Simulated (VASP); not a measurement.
# Be3ZnTe4 (F-43m) in VASP: single point with PBE

Aim: the single point of Be3ZnTe4 with PBE.

Everything below comes from runs of VASP 6.6.1. Logs are shortened: lines on timing, memory, paths and dates and some standing lists are left out, and cuts for length are marked.

## 1. The cell of the first run

It takes space group F-43m (No. 216, cubic). Conventional cell: a = 10.606 Å, b = 10.606 Å, c = 10.606 Å, α = 90.00°, β = 90.00°, γ = 90.00°. Within 3.0 Å of Be (site symmetry -43m) lie 4 Te at 2.30 Å. Be (site symmetry -43m) has 4 Te at 2.29 Å within 3.0 Å. Be (site symmetry -43m) has 12 Te at 4.40 Å and 10 Be at 4.59 to 5.30 Å and 4 Zn at 4.59 Å within 5.8 Å. Zn (site symmetry -43m) has 12 Te at 4.40 Å and 14 Be at 4.59 to 5.30 Å within 5.8 Å. Te (site symmetry 3m) has 2 Be at 2.29 to 2.30 Å within 3.0 Å.

The cell was generated, and may not be a known phase.

## 2. Single point, PBE

INCAR

```
SYSTEM = Be3ZnTe4
ALGO     = Normal         ! electronic algorithm
EDIFF    = 1E-6           ! SCF threshold, eV
ENCUT    = 600            ! plane-wave cutoff, eV
GGA      = PE             ! functional
GGA_COMPAT= .False.      
ISIF     = 2              ! what is computed and relaxed
ISMEAR   = 0              ! smearing method
LASPH    = .True.         ! aspherical terms in the spheres
LCHARG   = .False.        ! write CHGCAR
LREAL    = .False.        ! projectors in reciprocal space
LWAVE    = .False.        ! write WAVECAR
NBANDS   = 31             ! bands
NELM     = 120            ! most SCF steps
PREC     = Accurate       ! precision mode
SIGMA    = 0.2            ! smearing width, eV
```

KPOINTS

```
k-points
0
Gamma
  3 3 3
  0 0 0
```

POSCAR

```
Be3ZnTe4
1.0
    0.0000000000      5.3030457660      5.3030457660
    5.3030457660      0.0000000000      5.3030457660
    5.3030457660      5.3030457660      0.0000000000
Be Zn Te
3 1 4
Direct
    0.5000000000      0.5000000000      0.5000000000
    0.2500000000      0.2500000000      0.2500000000
    0.0000000000      0.0000000000      0.0000000000
    0.7500000000      0.7500000000      0.7500000000
    0.3747044881      0.3747044881      0.3747044881
    0.3747044881      0.3747044881      0.8758865357
    0.3747044881      0.8758865357      0.3747044881
    0.8758865357      0.3747044881      0.3747044881
```

Potentials or basis: VASP PAW PBE potentials, release 64 (Be, Zn, Te).

Command:

```bash
> cat potpaw_PBE.64/Be/POTCAR potpaw_PBE.64/Zn/POTCAR potpaw_PBE.64/Te/POTCAR > POTCAR
> mpirun -np 1 vasp_std > vasp.out
```

OUTCAR:

```text
SYSTEM = Be3ZnTe4
   EDIFF = 1E-6
   ENCUT = 600
   GGA = PE
   ISIF = 2
   ISMEAR = 0
   LASPH = .True.
   LREAL = .False.
   NELM = 120
   PREC = Accurate

 ion  position               nearest neighbor table
   1  0.500  0.500  0.500-   5 2.30   6 2.30   7 2.30   8 2.30
   2  0.250  0.250  0.250-   5 2.29   6 2.29   7 2.29   8 2.29
   3  0.000  0.000  0.000-
   4  0.750  0.750  0.750-
   5  0.375  0.375  0.375-   2 2.29   1 2.30
   6  0.375  0.375  0.876-   2 2.29   1 2.30
   7  0.375  0.876  0.375-   2 2.29   1 2.30
   8  0.876  0.375  0.375-   2 2.29   1 2.30

  LATTYP: Found a face centered cubic cell.
 ALAT       =    10.6060915320

  Lattice vectors:

 A1 = (   0.0000000000,   5.3030457660,   5.3030457660)
 A2 = (   5.3030457660,   0.0000000000,   5.3030457660)
 A3 = (   5.3030457660,   5.3030457660,   0.0000000000)

Analysis of symmetry for initial positions (statically):
=====================================================================
 Subroutine PRICEL returns:
 Original cell was already a primitive cell.

 Routine SETGRP: Setting up the symmetry group for a
 face centered cubic supercell.

 Subroutine GETGRP returns: Found 24 space group operations
 (whereof 24 operations were pure point group operations)
 out of a pool of 48 trial point group operations.

The static configuration has the point symmetry T_d .

Analysis of symmetry for dynamics (positions and initial velocities):
=====================================================================
 Subroutine PRICEL returns:
 Original cell was already a primitive cell.

 Routine SETGRP: Setting up the symmetry group for a
 face centered cubic supercell.

 Subroutine GETGRP returns: Found 24 space group operations
 (whereof 24 operations were pure point group operations)
 out of a pool of 48 trial point group operations.

The dynamic configuration has the point symmetry T_d .

 Subroutine INISYM returns: Found 24 space group operations
 (whereof 24 operations are pure point group operations),
 and found     1 'primitive' translations

----------------------------------------------------------------------------------------

                                     Primitive cell

[... 81 lines left out ...]
   EDIFF  = 0.1E-05   stopping-criterion for ELM
   LREAL  =      F    real-space projection
   EDIFFG = 0.1E-04   stopping-criterion for IOM
   NSW    =      0    number of steps for IOM
   IBRION =     -1    ionic relax: 0-MD 1-quasi-New 2-CG
   NFREE  =      0    steps in history (QN), initial steepest desc. (CG)
   ISIF   =      2    stress and relaxation
   ISYM   =      2    0-nonsym 1-usesym 2-fastsym
   POTIM  = 0.5000    time-step for ionic-motion
   TEBEG  =    0.0;   TEEND  =   0.0 temperature during run
   PSTRESS=    0.0 pullay stress
   NELECT =      42.0000    total number of electrons
   NUPDOWN=      -1.0000    fix difference up-down
   EMIN   =  10.00;   EMAX   =-10.00  energy-range for DOS
   EFERMI =   0.00;   METHOD = LEGACY
   ISMEAR =     0;   SIGMA  =   0.20  broadening in eV -4-tet -1-fermi 0-gaus
   EFERMI_NEDOS =   21; number of points for ismear=-14 and -15
   IALGO  =     38    algorithm
   IMIX   =      4    mixing-type and parameters
     AMIX     =   0.40;   BMIX     =  1.00
     AMIX_MAG =   1.60;   BMIX_MAG =  1.00
  volume/ion in A,a.u.               =      37.28       251.60
  Fermi-wavevector in a.u.,A,eV,Ry     =   0.851705  1.609489  9.869686  0.725401
  Thomas-Fermi vector in A             =   1.967880
   LORBIT       =      0    0 simple, 1 ext, 2 COOP (PROOUT), +10 PAW based schemes
   GGA     = PE    functional components
   LHFCALC =     F    Hartree Fock is set to
   AEXX    =    0.0000 exact exchange contribution
   IVDW    =     0    specifies the selected vdW correction
   LEPSILON=     F    determine dielectric tensor
   LRPA    =     F    only Hartree local field effects (RPA)
 non-spin polarized calculation
 Gauss-broadening in eV      SIGMA  =   0.20
  energy-cutoff  :      600.00
  volume of cell :      298.27
 maximum number of plane-waves:     10001
   NGX = 29   NGY = 29   NGZ = 29

 number of electron      41.9999987 magnetization

 Free energy of the ion-electron system (eV)
  ---------------------------------------------------
  ext. energy  EPLUGINS =         0.00000000
  ---------------------------------------------------
  free energy    TOTEN  =       -18.04135439 eV

  energy without entropy =      -17.94046228  energy(sigma->0) =      -17.99090834

 E-fermi :   0.8798     XC(G=0):  -7.2805

 val. band max:        0.7504314347   @ k =   0.0000   0.0000   0.0000
 cond. band min:       1.0842827464   @ k =   0.3333   0.0000   0.0000
 fundamental gap:      0.3338513117
 Fermi energy:         0.8797561184

 k-point     1 :       0.0000    0.0000    0.0000
  band No.  band energies     occupation
      1     -10.8181      2.00000
      2      -9.3425      2.00000
      3      -9.3425      2.00000
      4      -9.3425      2.00000
      5      -5.4267      2.00000
      6      -4.0283      2.00000
[... 125 lines left out ...]
     30       5.4988      0.00000
     31       5.9328      0.00000

------------------------ aborting loop because EDIFF is reached ----------------------------------------

  FORCE on cell =-STRESS in cart. coord.  units (eV):
  Direction    XX          YY          ZZ          XY          YZ          ZX
  --------------------------------------------------------------------------------------
  -------------------------------------------------------------------------------------
  Total        1.4697521      1.4697521      1.4697521      0.0000000     -0.0000000      0.0000000
  in kB        7.8949347      7.8949347      7.8949347      0.0000000     -0.0000000      0.0000000
  external PRESSURE =       7.8949347 kB  Pullay stress =       0.0000000 kB

 VOLUME and BASIS-vectors are now :
 -----------------------------------------------------------------------------
  energy-cutoff  :      600.00
  volume of cell :      298.27
      direct lattice vectors                 reciprocal lattice vectors
     0.000000000  5.303045766  5.303045766    -0.094285439  0.094285439  0.094285439
     5.303045766  0.000000000  5.303045766     0.094285439 -0.094285439  0.094285439
     5.303045766  5.303045766  0.000000000     0.094285439  0.094285439 -0.094285439

 POSITION                                       TOTAL-FORCE (eV/Angst)
 -----------------------------------------------------------------------------------
      5.30305      5.30305      5.30305        -0.000000     -0.000000     -0.000000
      2.65152      2.65152      2.65152        -0.000000     -0.000000     -0.000000
      0.00000      0.00000      0.00000        -0.000000     -0.000000     -0.000000
      7.95457      7.95457      7.95457        -0.000000     -0.000000     -0.000000
      3.97415      3.97415      3.97415         0.044792      0.044792      0.044792
      6.63194      6.63194      3.97415        -0.044792     -0.044792      0.044792
      6.63194      3.97415      6.63194        -0.044792      0.044792     -0.044792
      3.97415      6.63194      6.63194         0.044792     -0.044792     -0.044792
 -----------------------------------------------------------------------------------
    total drift:                                0.000000      0.000000      0.000000

  FREE ENERGIE OF THE ION-ELECTRON SYSTEM (eV)
  ---------------------------------------------------
  free  energy   TOTEN  =       -18.0413543900 eV

  energy  without entropy=      -17.9404622820  energy(sigma->0) =      -17.99090834
```

OSZICAR:

```text
N       E                     dE             d eps       ncg     rms          rms(c)
DAV:   1     0.216122831460E+03    0.21612E+03   -0.16744E+04   248   0.123E+03
DAV:   2     0.216120788171E+01   -0.21396E+03   -0.20605E+03   292   0.220E+02
DAV:   3    -0.183363412824E+02   -0.20498E+02   -0.20209E+02   305   0.718E+01
DAV:   4    -0.189592732695E+02   -0.62293E+00   -0.62027E+00   315   0.123E+01
DAV:   5    -0.189716020149E+02   -0.12329E-01   -0.12327E-01   316   0.169E+00    0.888E+00
DAV:   6    -0.182393235199E+02    0.73228E+00   -0.63768E+00   320   0.489E+00    0.487E+00
DAV:   7    -0.180719309919E+02    0.16739E+00   -0.52063E-01   269   0.265E+00    0.260E+00
DAV:   8    -0.180560029954E+02    0.15928E-01   -0.30414E-01   322   0.120E+00    0.891E-01
DAV:   9    -0.180415223242E+02    0.14481E-01   -0.42171E-02   284   0.577E-01    0.489E-01
DAV:  10    -0.180413931172E+02    0.12921E-03   -0.25275E-03   297   0.223E-01    0.208E-01
DAV:  11    -0.180413708108E+02    0.22306E-04   -0.68472E-04   307   0.994E-02    0.286E-02
DAV:  12    -0.180413535701E+02    0.17241E-04   -0.50736E-05   299   0.298E-02    0.103E-02
DAV:  13    -0.180413543900E+02   -0.81987E-06   -0.73380E-06   305   0.108E-02
   1 F= -.18041354E+02 E0= -.17990908E+02  d E =-.100892E+00
```

It took 84 s on 1 thread of Intel Xeon 8481C, shared host; peak memory 0.5 GiB.

What came out:

```
Free energy            : -18.0414 eV
Pressure               : 0.8 GPa
Largest force          : 0.078 eV/Å
Band gap on the k mesh : zero (bands 21 and 22 overlap by 0.81 eV)
```

Forces on the atoms (eV/Å):
```
Be   0.000  0.000  0.000
Be   0.000  0.000  0.000
Be   0.000  0.000  0.000
Zn   0.000  0.000  0.000
Te   0.045  0.045  0.045
Te  -0.045 -0.045  0.045
Te  -0.045  0.045 -0.045
Te   0.045 -0.045 -0.045
```

Caveat: spin-orbit coupling is left out, which moves the levels of the heavy elements.

The gap in the log of VASP goes by the Fermi energy; the results here count the filled bands.